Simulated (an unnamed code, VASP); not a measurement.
# One calculation of BN, two programs

```
B N
1.0
     2.57664    0.00000    0.00000
     0.00000    7.17380    0.00000
     0.00000    0.00000    4.45876
B N
4 4
Direct
  0.50000 0.00000 0.50007
  0.50000 0.50000 0.00007
  0.00000 0.00000 0.00007
  0.00000 0.50000 0.50007
  0.50000 0.00000 0.16663
  0.50000 0.50000 0.66663
  0.00000 0.00000 0.66663
  0.00000 0.50000 0.16663
```

Change from the starting cell: equal strain along all axes, cell held, atoms relaxed: +3.0 %.

Alike in both runs: task relaxation of the atoms; functional r2SCAN; k mesh 10 × 4 × 6; occupations gaussian, width 0.02 eV; no spin polarisation.

```csv
,VASP,unnamed code
version,VASP 6.6.1,unnamed code
potentials or method,"VASP PAW PBE potentials, release 64 (B, N)","scalar-relativistic, plane waves, PAW"
plane-wave cutoff (eV),520,500
valence electrons in the cell,32,32
```

|  | VASP | unnamed code | unnamed code less VASP |
| --- | --- | --- | --- |
| gap on the k mesh at the Fermi level, each at its own relaxed structure (eV) | 4.22 | 4.19 | -0.025 |

VASP's potentials were made for PBE, not for r2SCAN. The unnamed code's warnings: stress scf threshold loose.

Noted on VASP's run: the relaxation stopped at its first step, so nothing moved.

Cost of the runs:

- unnamed code: 50 s of wall time on 1 thread of an Intel Xeon at 2.7 GHz, started by `dft run input.yaml --threads 1 --pin off --max-ram 2560MiB --backend cpu --events-out ev --progress --plain --runs-dir out`.

Each time is that of a single run on a host shared with other jobs, which can slow it. The unnamed code's time covers its whole relaxation, of 2 steps. The unnamed code was a development build.
